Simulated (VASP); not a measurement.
Ge: single point with PBE

Crystal: Ge.

```
Ge
1.0
     2.73518   -6.77598    0.01319
     2.73518    6.77598    0.01319
    -1.03538    0.00000    3.89148
Ge
6
Cartesian
  0.9830 2.3143 3.7261
  3.4520 -2.3143 0.1917
  1.5007 -2.3143 1.7804
  2.9343 2.3143 2.1375
  1.9586 -6.0532 2.9318
  2.4763 6.0532 0.9861
```

The cell was generated, and may not be a known phase.

* Program: VASP 6.6.1
* Task: single point
* Functional: PBE
* Potentials or basis: VASP PAW PBE potentials, release 64 (Ge_d)
* Cutoff: 500 eV
* k mesh: 8 × 8 × 10
* Occupations: gaussian, width 0.02 eV
* Spin: no spin polarisation

```yaml
Pressure: -0.1 GPa
Largest_force: 0.008 eV/Å
Band_gap_on_the_k_mesh: 0.35 eV (least direct gap 0.37 eV)
```

Forces on the atoms (eV/Å):
```
Ge  -0.003 -0.001  0.008
Ge   0.003  0.001 -0.008
Ge  -0.003  0.001  0.008
Ge   0.003 -0.001 -0.008
Ge   0.000  0.005  0.000
Ge   0.000 -0.005  0.000
```

Levels at points of the mesh, in eV from the valence-band top:
```
           k point  band 40  band 41  band 42  band 43  band 44  band 45
(0.00, 0.00, 0.00)    -1.06    -0.50    -0.17     0.52     0.61     1.92
(0.50, 0.00, 0.00)    -1.18    -0.39    -0.17     0.86     1.18     1.55
(0.50, 0.50, 0.00)    -1.40    -1.32    -0.62     1.00     1.71     1.84
(0.00, 0.00, 0.50)    -2.62    -1.35    -1.35     1.37     1.37     2.27
(0.50, 0.00, 0.50)    -2.18    -1.87    -0.78     0.77     1.88     2.94
(0.50, 0.50, 0.50)    -2.50    -1.86    -1.86     1.05     1.05     1.97
```

Wall time 10 min on 4 MPI ranks on Oxide Virtual Turin-like Processor (shared host), peak memory 0.86 GiB a rank.

A k mesh can miss the band edges.
